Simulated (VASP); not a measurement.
# KSi2 (Pcc2) in VASP: relaxation of cell and atoms with PBE

Aim: the relaxation of cell and atoms of KSi2 with PBE.

Program: VASP 6.6.1. These are calculated values, not measurements. Logs are shortened: lines on timing, memory, paths and dates and some standing lists are left out, and cuts for length are marked.

## 1. The cell of the first run

The structure is orthorhombic, space group Pcc2 (No. 27). Conventional cell: a = 4.742 Å, b = 4.784 Å, c = 7.268 Å, α = 90.00°, β = 90.00°, γ = 90.00°. K (site symmetry 2) has 4 Si at 2.53 to 2.88 Å within 3.3 Å. Within 2.6 Å of Si (site symmetry 1) lie 1 Si at 1.94 Å and 1 K at 2.53 Å.

The cell was generated, and may not be a known phase.

## 2. Relaxation of cell and atoms, PBE

Input file INCAR:

```
  PREC = Accurate
  ENCUT = 600
  EDIFF = 1E-6
  ISMEAR = 0
  SIGMA = 0.1
  LREAL = False
  LASPH = True
  NELM = 100
  ALGO = Normal
  ISIF = 3
  LWAVE = False
  LCHARG = False
  GGA = PE
  IBRION = 2
  NSW = 90
  EDIFFG = -0.04
```

Input file KPOINTS:

```
Automatic mesh
0
Gamma
  4 4 4
```

Input file POSCAR:

```
KSi2
1.0
    4.7422800717      0.0000000000      0.0000000000
    0.0000000000      4.7836046083      0.0000000000
    0.0000000000      0.0000000000      7.2682686392
K Si
2 4
Direct
    0.5000000000      0.0000000000      0.7500000000
    0.5000000000      0.0000000000      0.2500000000
    0.3333333333      0.3822748684      0.9644080746
    0.6666666667      0.6177251316      0.9644080746
    0.3333333333      0.6177251316      0.4644080746
    0.6666666667      0.3822748684      0.4644080746
```

Potentials or basis: VASP PAW PBE potentials, release 64 (K_sv, Si).

Run with:

```console
$ cat potpaw_PBE.64/K_sv/POTCAR potpaw_PBE.64/Si/POTCAR > POTCAR
$ mpirun -np 1 vasp_std > vasp.out
```

OUTCAR:

```text
PREC = Accurate
   ENCUT = 600
   EDIFF = 1E-6
   ISMEAR = 0
   LREAL = False
   LASPH = True
   NELM = 100
   ISIF = 3
   GGA = PE
   IBRION = 2
   NSW = 90
   EDIFFG = -0.04

 ion  position               nearest neighbor table
   1  0.500  0.000  0.750-   3 2.53   4 2.53   5 2.88   6 2.88   4 3.43   3 3.43   2 3.63   2 3.63

   2  0.500  0.000  0.250-   5 2.53   6 2.53   3 2.88   4 2.88   5 3.43   6 3.43   1 3.63   1 3.63

   3  0.333  0.382  0.964-   4 1.94   1 2.53   2 2.88   1 3.43
   4  0.667  0.618  0.964-   3 1.94   1 2.53   2 2.88   1 3.43
   5  0.333  0.618  0.464-   6 1.94   2 2.53   1 2.88   2 3.43
   6  0.667  0.382  0.464-   5 1.94   2 2.53   1 2.88   2 3.43

  LATTYP: Found a simple orthorhombic cell.
 ALAT       =     4.7422800717
 B/A-ratio  =     1.0087140650
 C/A-ratio  =     1.5326527597

  Lattice vectors:

 A1 = (   4.7422800717,   0.0000000000,   0.0000000000)
 A2 = (   0.0000000000,   4.7836046083,   0.0000000000)
 A3 = (   0.0000000000,   0.0000000000,   7.2682686392)

Analysis of symmetry for initial positions (statically):
=====================================================================
 Subroutine PRICEL returns:
 Original cell was already a primitive cell.

 Routine SETGRP: Setting up the symmetry group for a
 simple orthorhombic supercell.

 Subroutine GETGRP returns: Found  4 space group operations
 (whereof  2 operations were pure point group operations)
 out of a pool of  8 trial point group operations.

The static configuration has the point symmetry C_2 .
 The point group associated with its full space group is C_2v.

Analysis of symmetry for dynamics (positions and initial velocities):
=====================================================================
 Subroutine PRICEL returns:
 Original cell was already a primitive cell.

 Routine SETGRP: Setting up the symmetry group for a
 simple orthorhombic supercell.

 Subroutine GETGRP returns: Found  4 space group operations
 (whereof  2 operations were pure point group operations)
 out of a pool of  8 trial point group operations.

The dynamic configuration has the point symmetry C_2 .
 The point group associated with its full space group is C_2v.

 Subroutine INISYM returns: Found  4 space group operations
 (whereof  2 operations are pure point group operations),
 and found     1 'primitive' translations

----------------------------------------------------------------------------------------

                                     Primitive cell

  volume of cell :     164.8821

  direct lattice vectors                    reciprocal lattice vectors
     4.742280072  0.000000000  0.000000000     0.210869030  0.000000000  0.000000000
     0.000000000  4.783604608  0.000000000     0.000000000  0.209047378  0.000000000
     0.000000000  0.000000000  7.268268639     0.000000000  0.000000000  0.137584348

  length of vectors
     4.742280072  4.783604608  7.268268639     0.210869030  0.209047378  0.137584348

  position of ions in fractional coordinates (direct lattice)
     0.500000000  0.000000000  0.750000000
     0.500000000  0.000000000  0.250000000
     0.333333333  0.382274868  0.964408075
     0.666666667  0.617725132  0.964408075
     0.333333333  0.617725132  0.464408075
     0.666666667  0.382274868  0.464408075

  ion indices of the primitive-cell ions
   primitive index   ion index
                 1           1
                 2           2
                 3           3
                 4           4
                 5           5
                 6           6

----------------------------------------------------------------------------------------

 KPOINTS: Automatic mesh

Automatic generation of k-mesh.
 Grid dimensions read from file:
 generate k-points for:    4    4    4

 Generating k-lattice:

  Cartesian coordinates                     Fractional coordinates (reciprocal lattice)
     0.052717258  0.000000000  0.000000000     0.250000000  0.000000000  0.000000000
     0.000000000  0.052261844  0.000000000     0.000000000  0.250000000  0.000000000
     0.000000000  0.000000000  0.034396087     0.000000000  0.000000000  0.250000000

  Length of vectors
     0.052717258  0.052261844  0.034396087

  Shift w.r.t. Gamma in fractional coordinates (k-lattice)
     0.000000000  0.000000000  0.000000000

 Subroutine IBZKPT returns following result:
 ===========================================

 Found     27 irreducible k-points:

 Following reciprocal coordinates:
            Coordinates               Weight
  0.000000  0.000000  0.000000      1.000000
  0.250000  0.000000  0.000000      2.000000
  0.500000  0.000000  0.000000      1.000000
  0.000000  0.250000  0.000000      2.000000
  0.250000  0.250000  0.000000      4.000000
  0.500000  0.250000  0.000000      2.000000
[... 16 lines left out ...]
  0.250000  0.250000  0.500000      4.000000
  0.500000  0.250000  0.500000      2.000000
 [... further k-points ...]
   k-points           NKPTS =     27   k-points in BZ     NKDIM =     27   number of bands    NBANDS=     21
   number of dos      NEDOS =    301   number of ions     NIONS =      6
   total plane-waves  NPLWV =  96000
   dimension x,y,z NGX =    40 NGY =   40 NGZ =   60
   dimension x,y,z NGXF=    80 NGYF=   80 NGZF=  120
   ions per type =               2   4
   NGX,Y,Z   is equivalent  to a cutoff of  14.02, 13.90, 13.72 a.u.
   NGXF,Y,Z  is equivalent  to a cutoff of  28.04, 27.80, 27.45 a.u.
 SYSTEM =  unknown system
   PREC   = accura    normal or accurate (medium, high low for compatibility)
   ISTART =      0    job   : 0-new  1-cont  2-samecut
   ICHARG =      2    charge: 1-file 2-atom 10-const
   ISPIN  =      1    spin polarized calculation?
   LNONCOLLINEAR =      F non collinear calculations
   LSORBIT =      F    spin-orbit coupling
   LASPH  =      T    aspherical Exc in radial PAW
   ENCUT  =  600.0 eV  44.10 Ry    6.64 a.u.   9.47  9.55 14.52*2*pi/ulx,y,z
   NELM   =    100;   NELMIN=  2; NELMDL= -5     # of ELM steps
   EDIFF  = 0.1E-05   stopping-criterion for ELM
   LREAL  =      F    real-space projection
   EDIFFG = -.4E-01   stopping-criterion for IOM
   NSW    =     90    number of steps for IOM
   IBRION =      2    ionic relax: 0-MD 1-quasi-New 2-CG
   NFREE  =      1    steps in history (QN), initial steepest desc. (CG)
   ISIF   =      3    stress and relaxation
   ISYM   =      2    0-nonsym 1-usesym 2-fastsym
   POTIM  = 0.5000    time-step for ionic-motion
   TEBEG  =    0.0;   TEEND  =   0.0 temperature during run
   PSTRESS=    0.0 pullay stress
   NELECT =      34.0000    total number of electrons
   NUPDOWN=      -1.0000    fix difference up-down
   EMIN   =  10.00;   EMAX   =-10.00  energy-range for DOS
   EFERMI =   0.00;   METHOD = LEGACY
   ISMEAR =     0;   SIGMA  =   0.10  broadening in eV -4-tet -1-fermi 0-gaus
   EFERMI_NEDOS =   21; number of points for ismear=-14 and -15
   IALGO  =     38    algorithm
   IMIX   =      4    mixing-type and parameters
     AMIX     =   0.40;   BMIX     =  1.00
     AMIX_MAG =   1.60;   BMIX_MAG =  1.00
  volume/ion in A,a.u.               =      27.48       185.45
  Fermi-wavevector in a.u.,A,eV,Ry     =   0.967186  1.827716 12.727552  0.935449
  Thomas-Fermi vector in A             =   2.097051
   LORBIT       =      0    0 simple, 1 ext, 2 COOP (PROOUT), +10 PAW based schemes
   GGA     = PE    functional components
   LHFCALC =     F    Hartree Fock is set to
   AEXX    =    0.0000 exact exchange contribution
   IVDW    =     0    specifies the selected vdW correction
   LEPSILON=     F    determine dielectric tensor
   LRPA    =     F    only Hartree local field effects (RPA)
 conjugate gradient relaxation of ions
 non-spin polarized calculation
 Gauss-broadening in eV      SIGMA  =   0.10
  energy-cutoff  :      600.00
  volume of cell :      164.88
 maximum number of plane-waves:      5529
 NGX is ok and might be reduce to    40

--------------------------------------- Ionic step        1  -------------------------------------------

 number of electron      34.0000001 magnetization

 Free energy of the ion-electron system (eV)
  ---------------------------------------------------
  ext. energy  EPLUGINS =         0.00000000
  ---------------------------------------------------
  free energy    TOTEN  =       -13.42024104 eV

  energy without entropy =      -13.38044701  energy(sigma->0) =      -13.40034402

------------------------ aborting loop because EDIFF is reached ----------------------------------------

  FORCE on cell =-STRESS in cart. coord.  units (eV):
  Direction    XX          YY          ZZ          XY          YZ          ZX
  --------------------------------------------------------------------------------------
  -------------------------------------------------------------------------------------
  Total       15.3857178     26.0750776     14.7434559      0.0000000      0.0000000      0.0000000
  in kB      149.5047184    253.3744079    143.2637888      0.0000000      0.0000000      0.0000000
  external PRESSURE =     182.0476383 kB  Pullay stress =       0.0000000 kB
[... 101 lines left out ...]
  FREE ENERGIE OF THE ION-ELECTRON SYSTEM (eV)
  ---------------------------------------------------
  free  energy   TOTEN  =       -17.0980983157 eV

  energy  without entropy=      -17.0729008027  energy(sigma->0) =      -17.08549956

[... ionic steps 4 to 33 ...]

--------------------------------------- Ionic step       34  -------------------------------------------

 number of electron      33.9999996 magnetization

------------------------ aborting loop because EDIFF is reached ----------------------------------------
[... 75 lines left out ...]
--------------------------------------- Ionic step       36  -------------------------------------------

 number of electron      33.9999997 magnetization

 Free energy of the ion-electron system (eV)
  ---------------------------------------------------
  ext. energy  EPLUGINS =         0.00000000
  ---------------------------------------------------
  free energy    TOTEN  =       -21.16872386 eV

  energy without entropy =      -21.14725203  energy(sigma->0) =      -21.15798795

 E-fermi :   1.8463     XC(G=0):  -7.6432

 val. band max:        1.8413898496   @ k =   0.5000   0.5000   0.5000
 cond. band min:       1.8665740020   @ k =   0.5000   0.2500   0.2500
 fundamental gap:      0.0251841525
 Fermi energy:         1.8463427877

 k-point     1 :       0.0000    0.0000    0.0000
  band No.  band energies     occupation
      1     -29.0440      2.00000
      2     -29.0437      2.00000
      3     -12.5471      2.00000
      4     -12.5149      2.00000
      5     -12.5131      2.00000
      6     -12.5122      2.00000
[... 565 lines left out ...]
     20       1.7443      1.85115
     21       5.7258      0.00000

 [... further k-points ...]

------------------------ aborting loop because EDIFF is reached ----------------------------------------

  FORCE on cell =-STRESS in cart. coord.  units (eV):
  Direction    XX          YY          ZZ          XY          YZ          ZX
  --------------------------------------------------------------------------------------
  -------------------------------------------------------------------------------------
  Total        0.0452667      0.0170442      0.0342395      0.0000000      0.0000000      0.0000000
  in kB        0.3711510      0.1397486      0.2807367      0.0000000      0.0000000      0.0000000
  external PRESSURE =       0.2638788 kB  Pullay stress =       0.0000000 kB
[... 21 lines left out ...]
  FREE ENERGIE OF THE ION-ELECTRON SYSTEM (eV)
  ---------------------------------------------------
  free  energy   TOTEN  =       -21.1687238639 eV

  energy  without entropy=      -21.1472520306  energy(sigma->0) =      -21.15798795

 reached required accuracy - stopping structural energy minimisation
```

Wall time 81 min (1 thread of Intel Xeon 8259CL, shared host); peak memory 0.38 GiB.

What came out:

- Free energy: -21.1687 eV
- Relaxed volume: 32.57 Å³/atom
- Relaxed cell: a = 3.843 Å, b = 4.735 Å, c = 10.738 Å, α = 90.00°, β = 90.00°, γ = 90.00°
- Space group after relaxing (to 0.1 Å): Pccm (No. 49)
- Energy gained by relaxing: 1291.4 meV/atom
- Ionic steps: 36
- Pressure after relaxing: 0.0 GPa
- Largest force after relaxing: 0.039 eV/Å
- Band gap on the k mesh: zero (bands 17 and 18 overlap by 1.67 eV)

Forces in eV/Å, atoms in the order of the input:
```
K    0.000  0.000 -0.039
K    0.000  0.000 -0.039
Si  -0.010 -0.022  0.019
Si   0.010  0.022  0.019
Si  -0.010  0.022  0.019
Si   0.010 -0.022  0.019
```

The path:
| step | energy change (eV) | largest force (eV/Å) | pressure (GPa) | volume (Å³) |
| --- | --- | --- | --- | --- |
| 1 | 0.0000 | 6.2666 | 18.20 | 164.88 |
| 2 | -2.9386 | 1.6933 | -3.58 | 250.69 |
| 3 | -3.6779 | 2.1009 | 0.16 | 208.76 |
| 4 | -4.9366 | 1.3417 | -0.93 | 217.28 |
| 5 | -5.8768 | 1.9943 | -0.50 | 228.12 |
| 6 | -5.9115 | 2.5979 | -0.01 | 230.27 |
| 7 | -6.6843 | 1.3696 | -1.24 | 237.92 |
| 8 | -6.7648 | 0.7480 | -1.38 | 240.44 |
| 9 | -6.7660 | 0.6712 | -1.39 | 240.76 |
| 10 | -6.9549 | 0.3344 | -1.30 | 230.69 |
| 11 | -7.1427 | 0.5160 | -0.68 | 214.40 |
| 12 | -6.8946 | 1.7888 | 2.44 | 183.21 |
| 13 | -7.1638 | 0.7938 | -0.18 | 207.88 |
| 14 | -7.2286 | 0.2714 | 0.40 | 198.40 |
| 15 | -7.2327 | 0.0684 | 0.25 | 200.25 |
| 16 | -7.2515 | 0.0896 | 0.37 | 200.76 |
| 17 | -7.2919 | 0.2800 | 0.49 | 202.02 |
| 18 | -7.3992 | 0.6704 | 0.32 | 203.40 |
| 19 | -7.2978 | 1.3979 | 2.11 | 201.82 |
| 20 | -7.4399 | 0.8465 | 0.76 | 203.51 |
| 21 | -7.4412 | 0.9349 | 1.00 | 203.39 |
| 22 | -7.4465 | 0.9348 | 0.97 | 203.70 |
| 23 | -7.4602 | 0.9351 | 0.89 | 204.62 |
| 24 | -7.4778 | 0.9390 | 0.74 | 206.38 |
| 25 | -7.4723 | 0.9550 | 0.46 | 209.54 |
| 26 | -7.4809 | 0.9468 | 0.63 | 207.59 |
| 27 | -7.5034 | 0.8761 | 0.43 | 208.07 |
| 28 | -7.5543 | 0.6694 | -0.13 | 209.50 |
| 29 | -7.5868 | 0.2852 | -1.11 | 212.37 |
| 30 | -7.6130 | 0.2315 | -1.04 | 211.12 |
| 31 | -7.6719 | 0.0970 | -0.83 | 207.39 |
| 32 | -7.7299 | 0.1621 | -0.51 | 200.01 |
| 33 | -7.7349 | 0.2788 | -0.42 | 197.01 |
| 34 | -7.7469 | 0.0920 | 0.19 | 194.76 |
| 35 | -7.7472 | 0.0938 | 0.11 | 195.05 |
| 36 | -7.7485 | 0.0387 | 0.03 | 195.41 |

Final structure:
```
K Si
1.0
     3.84311    0.00000    0.00000
     0.00000    4.73500    0.00000
     0.00000    0.00000   10.73829
K Si
2 4
Direct
  0.50000 0.00000 0.72740
  0.50000 0.00000 0.22740
  0.24736 0.37347 0.97571
  0.75264 0.62653 0.97571
  0.24736 0.62653 0.47571
  0.75264 0.37347 0.47571
```

Caveat: the volume moved by over 15 % at a fixed basis, so the end points are rough.

The gap in the log of VASP goes by the Fermi energy; the results here count the filled bands.